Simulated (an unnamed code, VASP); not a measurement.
One calculation of SiC, two programs

POSCAR

```
SiC
1.0
   -3.0759982064      0.0000000000      0.0000000000
   -1.5379991032     -2.6638925888      0.0000000000
   -1.9226526789     -1.1100440417     10.0960000000
Si C
4 4
Direct
    0.0609157083      0.0609157083      0.6537500000
    0.2692657083      0.2692657083      0.1537500000
    0.2900740417      0.2900740417      0.9037500000
    0.4984240417      0.4984240417      0.4037500000
   -0.0192990417     -0.0192990417      0.8462500000
    0.1890509583      0.1890509583      0.3462500000
    0.6265592917      0.6265592917      0.0962500000
    0.4182092917      0.4182092917      0.5962500000
```

INCAR.step1

```
ALGO = Normal ; EDIFF = 1E-4
ENCUT = 520 ; GGA = PE
ISMEAR = 0 ; LASPH = True
LCHARG = False ; LREAL = False
LWAVE = True ; NBANDS = 26
NELM = 60 ; PREC = Accurate
SIGMA = 0.05
```

Contents of INCAR.step2:

```
ALGO = Normal ; EDIFF = 1E-7
ENCUT = 520 ; ISIF = 2
ISMEAR = 0 ; ISTART = 1
LASPH = True ; LCHARG = True
LELF = True ; LMIXTAU = True
LREAL = False ; LVHAR = True
LWAVE = False ; METAGGA = R2SCAN
NBANDS = 26 ; NELM = 60
PREC = Accurate ; SIGMA = 0.05
```

File KPOINTS:

```
k-points
0
Gamma
  8 8 3
```

Input for the unnamed code:

```yaml
crystal:
  lattice:
    - [-3.0759982064, 0.0, 0.0]
    - [-1.5379991032, -2.6638925888, 0.0]
    - [-1.9226526789, -1.1100440417, 10.096]
  atoms:
    - { symbol: Si, position: [0.0609157083, 0.0609157083, 0.65375] }
    - { symbol: Si, position: [0.2692657083, 0.2692657083, 0.15375] }
    - { symbol: Si, position: [0.2900740417, 0.2900740417, 0.90375] }
    - { symbol: Si, position: [0.4984240417, 0.4984240417, 0.40375] }
    - { symbol: C, position: [-0.0192990417, -0.0192990417, 0.84625] }
    - { symbol: C, position: [0.1890509583, 0.1890509583, 0.34625] }
    - { symbol: C, position: [0.6265592917, 0.6265592917, 0.09625] }
    - { symbol: C, position: [0.4182092917, 0.4182092917, 0.59625] }
basis:
  ecutwfc: 500
kpoints:
  mp_grid: { grid: [8, 8, 3] }
hamiltonian:
  xc: r2scan
scf:
  occupations: { method: gaussian, width: 0.05 }
output:
  forces: true
  stress: true
  eigenvalues: true
```

Alike in both runs: task single point; functional r2SCAN; k mesh 8 × 8 × 3; occupations gaussian, width 0.05 eV; no spin polarisation.

```csv
,VASP,unnamed code
version,VASP 6.6.1,unnamed code
potentials or method,"VASP PAW PBE potentials, release 64 (Si, C)","scalar-relativistic, plane waves, PAW"
plane-wave cutoff (eV),520,500
valence electrons in the cell,32,32
```

```csv
,VASP,unnamed code,unnamed code less VASP
gap on the k mesh at the Fermi level (eV),0.47,0.48,+0.005
least direct gap on the mesh (eV),1.29,1.30,+0.006
pressure (GPa),-1.5,-1.3,+0.14
"traceless stress, the component that is largest in VASP (GPa)",-3.75,-3.75,-0.002
rms of the force components (eV/Å),0.425,0.427,+0.0027
```

VASP's potentials were made for PBE, not for r2SCAN. Atom by atom the forces differ by 0.006 eV/Å (rms over components).

Cost of the runs:

- unnamed code: 26 s of wall time on 2 threads of an Intel Xeon at 2.5 GHz (Skylake/Cascade Lake), started by `dft run input.yaml --threads 2 --pin off --max-ram 5120MiB --backend cpu --events-out ev --progress --plain --runs-dir out`.

Each run was timed once on a shared host, so it is rough. A run may also have computed things that aren't shown. The unnamed code was a development build.
